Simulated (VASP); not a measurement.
# WS (I4/mmm) in VASP: settings compared, part 2 of 2

VASP 6.6.1. Earlier steps stand in the parts before.

### 3 Single point, B3LYP

This run uses another cell than the first one, of 15.71 Å³/atom.

File POSCAR:

```
WS
1.0
   -1.7849628080      1.7849628080      2.4654016412
    1.7849628080     -1.7849628080      2.4654016412
    1.7849628080      1.7849628080     -2.4654016412
W S
1 1
Direct
    0.5000000000      0.5000000000      0.0000000000
    0.0000000000      0.0000000000      0.0000000000
```

File INCAR.step1:

```
PREC = Accurate
ENCUT = 520
EDIFF = 1E-5
ISMEAR = -1
SIGMA = 0.05
LREAL = F
LASPH = T
NELM = 60
ALGO = Normal
ISIF = 2
LWAVE = T
LCHARG = F
GGA = PE
NBANDS = 17
```

File INCAR.step2:

```
PREC = Accurate
ENCUT = 520
EDIFF = 1E-6
ISMEAR = -1
SIGMA = 0.05
LREAL = F
LASPH = T
NELM = 60
ALGO = Normal
ISIF = 2
LWAVE = F
LCHARG = F
GGA = B3
LHFCALC = T
AEXX = 0.2
AGGAX = 0.72
AGGAC = 0.81
ALDAC = 0.19
PRECFOCK = Normal
ISTART = 1
NBANDS = 17
```

File KPOINTS:

```
regular mesh
0
Gamma
  5 5 5
```

Potentials or basis: VASP PAW PBE potentials, release 64 (W_sv, S).

Command:

```console
> cat potpaw_PBE.64/W_sv/POTCAR potpaw_PBE.64/S/POTCAR > POTCAR
> cp INCAR.step1 INCAR
> mpirun -np 1 vasp_std > vasp.out
> cp INCAR.step2 INCAR
> mpirun -np 1 vasp_std > vasp.out
```

OUTCAR:

```text
PREC = Accurate
   ENCUT = 520
   EDIFF = 1E-6
   ISMEAR = -1
   LREAL = F
   LASPH = T
   NELM = 60
   ISIF = 2
   GGA = B3
   LHFCALC = T
   AEXX = 0.2
   PRECFOCK = Normal
   ISTART = 1

 ion  position               nearest neighbor table
   1  0.500  0.500  0.000-   2 2.47   2 2.47   2 2.52   2 2.52   2 2.52   2 2.52
   2  0.000  0.000  0.000-   1 2.47   1 2.47   1 2.52   1 2.52   1 2.52   1 2.52

  LATTYP: Found a body centered tetragonal cell.
 ALAT       =     3.5699256160
 C/A-ratio  =     1.3812061686

  Lattice vectors:

 A1 = (  -1.7849628080,   1.7849628080,   2.4654016412)
 A2 = (   1.7849628080,  -1.7849628080,   2.4654016412)
 A3 = (   1.7849628080,   1.7849628080,  -2.4654016412)

Analysis of symmetry for initial positions (statically):
=====================================================================
 Subroutine PRICEL returns:
 Original cell was already a primitive cell.

 Routine SETGRP: Setting up the symmetry group for a
 body centered tetragonal supercell.

 Subroutine GETGRP returns: Found 16 space group operations
 (whereof 16 operations were pure point group operations)
 out of a pool of 16 trial point group operations.

The static configuration has the point symmetry D_4h.

Analysis of symmetry for dynamics (positions and initial velocities):
=====================================================================
 Subroutine PRICEL returns:
 Original cell was already a primitive cell.

 Routine SETGRP: Setting up the symmetry group for a
 body centered tetragonal supercell.

 Subroutine GETGRP returns: Found 16 space group operations
 (whereof 16 operations were pure point group operations)
 out of a pool of 16 trial point group operations.

The dynamic configuration has the point symmetry D_4h.

[... 113 lines left out ...]
  Fermi-wavevector in a.u.,A,eV,Ry     =   1.408260  2.661225 26.983020  1.983196
  Thomas-Fermi vector in A             =   2.530436
   LORBIT       =      0    0 simple, 1 ext, 2 COOP (PROOUT), +10 PAW based schemes
   GGA     = B3    functional components
   LHFCALC =     T    Hartree Fock is set to
   PRECFOCK=normal    Normal, Fast or Accurate (Low or Medium for compatibility)
   ENCUT4O =  -1.0   cutoff for four orbital integrals eV
   NKREDX  =     1    reduce k-point grid by
   NKREDY  =     1    reduce k-point grid by
   NKREDZ  =     1    reduce k-point grid by
   AEXX    =    0.2000 exact exchange contribution
   HFSCREEN=    0.0000 screening length (either q_TF or 0.3 A-1)
   HFSCREENC=   0.0000 screening length for correlation (either q_TF or 0.3 A-1)
   ENCUTFOCK=  -1.0 apply spherical cutoff to Coloumb kernel
   IVDW    =     0    specifies the selected vdW correction
   LEPSILON=     F    determine dielectric tensor
   LRPA    =     F    only Hartree local field effects (RPA)
 non-spin polarized calculation
  energy-cutoff  :      520.00
  volume of cell :       31.42
 maximum number of plane-waves:       869
 NGX is ok and might be reduce to    28
  NGX = 20; NGY = 20; NGZ = 20

 number of electron      20.0000000 magnetization

 Free energy of the ion-electron system (eV)
  ---------------------------------------------------
  ext. energy  EPLUGINS =         0.00000000
  ---------------------------------------------------
  free energy    TOTEN  =       -16.89505514 eV

  energy without entropy =      -16.89101572  energy(sigma->0) =      -16.89303543

 E-fermi :  11.1022     XC(G=0):  -9.7593

 val. band max:       10.8253063164   @ k =  -0.2000  -0.4000   0.2000
 cond. band min:      11.2287958268   @ k =  -0.2000   0.4000   0.2000
 fundamental gap:      0.4034895104
 Fermi energy:        11.1022369640

 k-point     1 :       0.0000    0.0000    0.0000
  band No.  band energies     occupation
      1     -66.9659      2.00000
      2     -30.2766      2.00000
      3     -30.2029      2.00000
      4     -30.2029      2.00000
      5      -7.7241      2.00000
      6       6.8802      2.00000
[... 337 lines left out ...]
      4     -30.2699      2.00000
      5      -6.2029      2.00000
      6       2.5134      2.00000
[... 9 lines left out ...]
     16      22.8622      0.00000
     17      22.8622      0.00000

------------------------ aborting loop because EDIFF is reached ----------------------------------------

  FORCE on cell =-STRESS in cart. coord.  units (eV):
  Direction    XX          YY          ZZ          XY          YZ          ZX
  --------------------------------------------------------------------------------------
  -------------------------------------------------------------------------------------
  Total       -0.2933657     -0.2933657      0.4033631      0.0000000      0.0000000      0.0000000
  in kB      -14.9593889    -14.9593889     20.5684120      0.0000000      0.0000000      0.0000000
  external PRESSURE =      -3.1167886 kB  Pullay stress =       0.0000000 kB

 VOLUME and BASIS-vectors are now :
 -----------------------------------------------------------------------------
  energy-cutoff  :      520.00
  volume of cell :       31.42
      direct lattice vectors                 reciprocal lattice vectors
    -1.784962808  1.784962808  2.465401641     0.000000000  0.280117881  0.202806712
     1.784962808 -1.784962808  2.465401641     0.280117881  0.000000000  0.202806712
     1.784962808  1.784962808 -2.465401641     0.280117881  0.280117881  0.000000000

 POSITION                                       TOTAL-FORCE (eV/Angst)
 -----------------------------------------------------------------------------------
      0.00000      0.00000      2.46540         0.000000     -0.000000      0.000000
      0.00000      0.00000      0.00000        -0.000000      0.000000      0.000000
 -----------------------------------------------------------------------------------
    total drift:                               -0.000000     -0.000000      0.000000

  FREE ENERGIE OF THE ION-ELECTRON SYSTEM (eV)
  ---------------------------------------------------
  free  energy   TOTEN  =       -16.8950551439 eV

  energy  without entropy=      -16.8910157241  energy(sigma->0) =      -16.89303543
```

It took 22 min on 1 thread of Intel Xeon 6975P-C (Granite Rapids), shared host; peak memory 0.16 GiB.

Results:

```yaml
Free_energy: -16.8951 eV
Pressure: -0.3 GPa
Band_gap_on_the_k_mesh: zero (bands 10 and 11 overlap by 4.10 eV)
```

Levels at points of the mesh, in eV from the Fermi level:
```tsv
k point	band 7	band 8	band 9	band 10	band 11	band 12	band 13	band 14
(0.00, 0.00, 0.00)	-4.20	-4.20	-3.32	-3.32	-3.04	-2.30	-2.26	2.77
```

Caveat: the k points lie up to 0.43 Å⁻¹ apart, too coarse for converged energies and pressures of a metal; the PAW data sets were made with another functional, which shifts forces and pressure a little; spin-orbit coupling is left out, which moves the levels of the heavy elements.

The gap in the log of VASP goes by the Fermi energy; the results here count the filled bands.